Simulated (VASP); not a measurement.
# HoHgF4 (Cmmm) in VASP: a series of runs, part 2 of 2

VASP 6.6.1.

**3. Single point, PBE**

This run uses another cell than the first one, of 20.37 Å³/atom.

Contents of INCAR:

```
PREC     = Accurate       # precision mode
ENCUT    = 600            # plane-wave cutoff, eV
EDIFF    = 1E-6           # SCF threshold, eV
ISMEAR   = 0              # smearing method
SIGMA    = 0.1            # smearing width, eV
LREAL    = F              # projectors in reciprocal space
LASPH    = T              # aspherical terms in the spheres
NELM     = 200            # most SCF steps
ALGO     = Normal         # electronic algorithm
ISIF     = 2              # what is computed and relaxed
LWAVE    = F              # write WAVECAR
LCHARG   = F              # write CHGCAR
GGA      = PE             # functional
NBANDS   = 34             # bands
GGA_COMPAT= F            
LMAXMIX  = 6              # l up to which the mixer works
```

Contents of KPOINTS:

```
regular mesh
0
Gamma
  6 6 12
```

Contents of POSCAR:

```
HoHgF4
1.0
    4.0557289581     -4.3380905662      0.0000000000
    4.0557289581      4.3380905662      0.0000000000
    0.0000000000      0.0000000000      3.4735189118
Ho Hg F
1 1 4
Direct
    0.0000000000      0.0000000000      0.0000000000
    0.5000000000      0.5000000000      0.5000000000
    0.7361052887      0.7361052887      0.0000000000
    0.8446372947      0.1553627053      0.5000000000
    0.1553627053      0.8446372947      0.5000000000
    0.2638947113      0.2638947113      0.0000000000
```

Potentials or basis: VASP PAW PBE potentials, release 64 (Ho_3, Hg, F), 4f in core.

Command:

```sh
cat potpaw_PBE.64/Ho_3/POTCAR potpaw_PBE.64/Hg/POTCAR potpaw_PBE.64/F/POTCAR > POTCAR
mpirun -np 1 vasp_std > vasp.out
```

OUTCAR:

```text
PREC = Accurate
   ENCUT = 600
   EDIFF = 1E-6
   ISMEAR = 0
   LREAL = F
   LASPH = T
   NELM = 200
   ISIF = 2
   GGA = PE

 ion  position               nearest neighbor table
   1  0.000  0.000  0.000-   3 2.14   6 2.14   5 2.20   4 2.20   4 2.20   5 2.20
   2  0.500  0.500  0.500-   3 2.59   6 2.59   3 2.59   6 2.59
   3  0.736  0.736  0.000-   1 2.14   2 2.59   2 2.59
   4  0.845  0.155  0.500-   1 2.20   1 2.20
   5  0.155  0.845  0.500-   1 2.20   1 2.20
   6  0.264  0.264  0.000-   1 2.14   2 2.59   2 2.59

  LATTYP: Found a base centered orthorhombic cell.
 ALAT       =     8.1114579162
 B/A-ratio  =     1.0696204335
 C/A-ratio  =     0.4282237481

  Lattice vectors:

 A1 = (   4.0557289581,  -4.3380905662,   0.0000000000)
 A2 = (   4.0557289581,   4.3380905662,   0.0000000000)
 A3 = (   0.0000000000,   0.0000000000,   3.4735189118)

Analysis of symmetry for initial positions (statically):
=====================================================================
 Subroutine PRICEL returns:
 Original cell was already a primitive cell.

 Routine SETGRP: Setting up the symmetry group for a
 base centered orthorhombic supercell.

 Subroutine GETGRP returns: Found  8 space group operations
 (whereof  8 operations were pure point group operations)
 out of a pool of  8 trial point group operations.

The static configuration has the point symmetry D_2h.

Analysis of symmetry for dynamics (positions and initial velocities):
=====================================================================
 Subroutine PRICEL returns:
 Original cell was already a primitive cell.

 Routine SETGRP: Setting up the symmetry group for a
 base centered orthorhombic supercell.

 Subroutine GETGRP returns: Found  8 space group operations
 (whereof  8 operations were pure point group operations)
 out of a pool of  8 trial point group operations.

[... 121 lines left out ...]
   EMIN   =  10.00;   EMAX   =-10.00  energy-range for DOS
   EFERMI =   0.00;   METHOD = LEGACY
   ISMEAR =     0;   SIGMA  =   0.10  broadening in eV -4-tet -1-fermi 0-gaus
   EFERMI_NEDOS =   21; number of points for ismear=-14 and -15
   IALGO  =     38    algorithm
   IMIX   =      4    mixing-type and parameters
     AMIX     =   0.40;   BMIX     =  1.00
     AMIX_MAG =   1.60;   BMIX_MAG =  1.00
  volume/ion in A,a.u.               =      20.37       137.47
  Fermi-wavevector in a.u.,A,eV,Ry     =   1.207122  2.281130 19.825637  1.457143
  Thomas-Fermi vector in A             =   2.342769
   LORBIT       =      0    0 simple, 1 ext, 2 COOP (PROOUT), +10 PAW based schemes
   GGA     = PE    functional components
   LHFCALC =     F    Hartree Fock is set to
   AEXX    =    0.0000 exact exchange contribution
   IVDW    =     0    specifies the selected vdW correction
   LEPSILON=     F    determine dielectric tensor
   LRPA    =     F    only Hartree local field effects (RPA)
 non-spin polarized calculation
 Gauss-broadening in eV      SIGMA  =   0.10
  energy-cutoff  :      600.00
  volume of cell :      122.23
 maximum number of plane-waves:      4118
   NGX = 23   NGY = 23   NGZ = 13

 number of electron      48.9999984 magnetization

 Free energy of the ion-electron system (eV)
  ---------------------------------------------------
  ext. energy  EPLUGINS =         0.00000000
  ---------------------------------------------------
  free energy    TOTEN  =       -29.53283053 eV

  energy without entropy =      -29.52688513  energy(sigma->0) =      -29.52985783

 E-fermi :  -0.6714     XC(G=0):  -8.2025

 val. band max:       -0.6979986525   @ k =   0.5000   0.3333   0.2500
 cond. band min:      -0.6611104787   @ k =   0.1667   0.1667   0.2500
 fundamental gap:      0.0368881738
 Fermi energy:        -0.6713855180

 k-point     1 :       0.0000    0.0000    0.0000
  band No.  band energies     occupation
      1     -25.1014      2.00000
      2     -24.6858      2.00000
      3     -23.8288      2.00000
      4     -23.4087      2.00000
      5     -22.9718      2.00000
      6     -21.8443      2.00000
[... 877 lines left out ...]
     33       8.7196      0.00000
     34       9.0982      0.00000

 [... further k-points ...]
[... 5 lines left out ...]
  --------------------------------------------------------------------------------------
  -------------------------------------------------------------------------------------
  Total        0.5391726      0.1755849      0.5448331     -0.0000000      0.0000000      0.0000000
  in kB        7.0675873      2.3016030      7.1417862     -0.0000000      0.0000000      0.0000000
  external PRESSURE =       5.5036588 kB  Pullay stress =       0.0000000 kB

 VOLUME and BASIS-vectors are now :
 -----------------------------------------------------------------------------
  energy-cutoff  :      600.00
  volume of cell :      122.23
      direct lattice vectors                 reciprocal lattice vectors
     4.055728958 -4.338090566  0.000000000     0.123282400 -0.115258082  0.000000000
     4.055728958  4.338090566  0.000000000     0.123282400  0.115258082  0.000000000
     0.000000000  0.000000000  3.473518912     0.000000000  0.000000000  0.287892488

 POSITION                                       TOTAL-FORCE (eV/Angst)
 -----------------------------------------------------------------------------------
      0.00000      0.00000      0.00000        -0.000000      0.000000      0.000000
      4.05573      0.00000      1.73676        -0.000000     -0.000000      0.000000
      5.97089      0.00000      0.00000        -0.153265      0.000000     -0.000000
      4.05573     -2.99014      1.73676        -0.000000      0.137394      0.000000
      4.05573      2.99014      1.73676        -0.000000     -0.137394      0.000000
      2.14057      0.00000      0.00000         0.153265      0.000000      0.000000
 -----------------------------------------------------------------------------------
    total drift:                                0.000000      0.000000      0.000000

  FREE ENERGIE OF THE ION-ELECTRON SYSTEM (eV)
  ---------------------------------------------------
  free  energy   TOTEN  =       -29.5328305311 eV

  energy  without entropy=      -29.5268851336  energy(sigma->0) =      -29.52985783
```

OSZICAR:

```text
N       E                     dE             d eps       ncg     rms          rms(c)
DAV:   1     0.645804873919E+03    0.64580E+03   -0.23488E+04  6348   0.152E+03
DAV:   2     0.342289249551E+02   -0.61158E+03   -0.57480E+03 10076   0.487E+02
DAV:   3    -0.323736834885E+02   -0.66603E+02   -0.65469E+02  9796   0.172E+02
DAV:   4    -0.336451134080E+02   -0.12714E+01   -0.12667E+01  9192   0.231E+01
DAV:   5    -0.336775617616E+02   -0.32448E-01   -0.32438E-01  8264   0.320E+00    0.316E+01
DAV:   6    -0.296958533872E+02    0.39817E+01   -0.14437E+01  9744   0.281E+01    0.240E+01
DAV:   7    -0.295644084149E+02    0.13144E+00   -0.84166E-01  9124   0.680E+00    0.123E+01
DAV:   8    -0.295246063219E+02    0.39802E-01   -0.19262E-01  8880   0.486E+00    0.751E-01
DAV:   9    -0.295308904179E+02   -0.62841E-02   -0.65462E-02  7294   0.190E+00    0.539E-01
DAV:  10    -0.295312951891E+02   -0.40477E-03   -0.16594E-03  9288   0.285E-01    0.431E-01
DAV:  11    -0.295328054393E+02   -0.15103E-02   -0.22589E-03  8816   0.455E-01    0.198E-01
DAV:  12    -0.295328057540E+02   -0.31473E-06   -0.59348E-04  8936   0.253E-01    0.767E-02
DAV:  13    -0.295328286833E+02   -0.22929E-04   -0.10201E-04  7080   0.649E-02    0.281E-02
DAV:  14    -0.295328301901E+02   -0.15068E-05   -0.23947E-05  8280   0.369E-02    0.555E-03
DAV:  15    -0.295328305311E+02   -0.34108E-06   -0.37867E-06  7576   0.139E-02
   1 F= -.29532831E+02 E0= -.29529858E+02  d E =-.594540E-02
```

Wall time 2.7 min (1 thread of Intel Xeon 6975P-C (Granite Rapids), shared host); peak memory 0.54 GiB.

Results:

```yaml
Free_energy: -29.5328 eV
Pressure: 0.6 GPa
Largest_force: 0.153 eV/Å
Band_gap_on_the_k_mesh: zero (an odd number of electrons rules out a gap without spin polarisation)
```

Forces in eV/Å, atoms in the order of the input:
```
Ho   0.000  0.000  0.000
Hg   0.000  0.000  0.000
F   -0.153  0.000  0.000
F    0.000  0.137  0.000
F    0.000 -0.137  0.000
F    0.153  0.000  0.000
```

Stress tensor (GPa, compression positive):
```
0.71 0.00 0.00
0.00 0.23 0.00
0.00 0.00 0.71
```

Levels at points of the mesh, in eV from the Fermi level:
```
           k point  band 21  band 22  band 23  band 24  band 25  band 26  band 27  band 28  band 29  band 30
(0.00, 0.00, 0.00)    -3.42    -3.40    -3.16    -2.92    -1.02     4.36     5.11     5.87     6.16     6.30
(0.50, 0.00, 0.00)    -3.46    -3.30    -3.28    -2.77    -0.35     3.73     4.87     5.58     6.20     6.29
(0.50, 0.50, 0.00)    -3.51    -3.43    -3.14    -2.93    -0.79     4.45     4.69     5.17     6.03     6.33
(0.00, 0.00, 0.50)    -3.64    -3.61    -3.19    -2.65     0.96     4.04     5.30     5.45     6.01     7.06
(0.50, 0.00, 0.50)    -3.48    -3.45    -3.44    -3.33     0.88     4.71     5.31     5.48     5.55     6.49
(0.50, 0.50, 0.50)    -3.55    -3.50    -3.26    -2.65     0.94     4.52     5.37     5.43     5.89     5.95
```

Caveat: spin-orbit coupling is left out, which moves the levels of the heavy elements; the 4f electrons are frozen in the core, so they carry no moment and show no levels; an odd number of electrons without spin polarisation forces a metal; a magnetic or distorted state may lie lower; the run has no spin polarisation. With open d or f shells a metallic result of PBE can be an artefact of self-interaction; +U or a hybrid may open a gap.

The gap in the log of VASP goes by the Fermi energy; the results here count the filled bands.